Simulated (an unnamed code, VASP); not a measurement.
## Sc4InSb: VASP beside the unnamed code

```
CELL_PARAMETERS angstrom
0.00000 3.88739 3.88739
3.88739 0.00000 3.88739
3.88739 3.88739 0.00000
ATOMIC_POSITIONS crystal
Sc 0.87276 0.37575 0.37575
Sc 0.37575 0.37575 0.37575
Sc 0.37575 0.87276 0.37575
Sc 0.37575 0.37575 0.87276
In 0.00000 0.00000 0.00000
Sb 0.75000 0.75000 0.75000
```

Change from the starting cell: species swapped into the ErCu4Ag type (F-43m, No. 216).

Alike in both runs: task relaxation of cell and atoms; functional PBE; k mesh 4 × 4 × 4; occupations gaussian, width 0.1 eV; no spin polarisation.

```csv
,VASP,unnamed code
version,VASP 6.6.1,unnamed code
potentials or method,"VASP PAW PBE potentials, release 64 (Sc_sv, In_d, Sb)","scalar-relativistic, plane waves, PAW"
plane-wave cutoff (eV),600,420
valence electrons in the cell,62,72
```

```csv
,VASP,unnamed code,unnamed code less VASP
"gap on the k mesh at the Fermi level, each at its own relaxed structure (eV)",none,none,-
relaxed volume (Å³/atom),24.12,24.24,+0.130
relaxed length of the cell vector where the two differ most in proportion (Å),5.893,5.903,+0.0105
```

A gap of «none» marks a metal or a gap that the smearing closes. VASP's potentials hold 62 valence electrons a cell and the unnamed code's 72, so a difference there can come from the potentials and not from the codes.

Neither program's run includes spin-orbit coupling. Noted on VASP's run: the volume moved by over 15 %.

Run times:

- unnamed code: 27 s of wall time on 1 thread of an Arm Neoverse V1, started by `dft run input.yaml --threads 1 --pin off --max-ram 2560MiB --backend cpu --events-out ev --progress --plain --runs-dir out`.

Each run was timed once on a shared host, so it is rough. The unnamed code's time covers its whole relaxation, of 5 steps. The unnamed code was a development build.
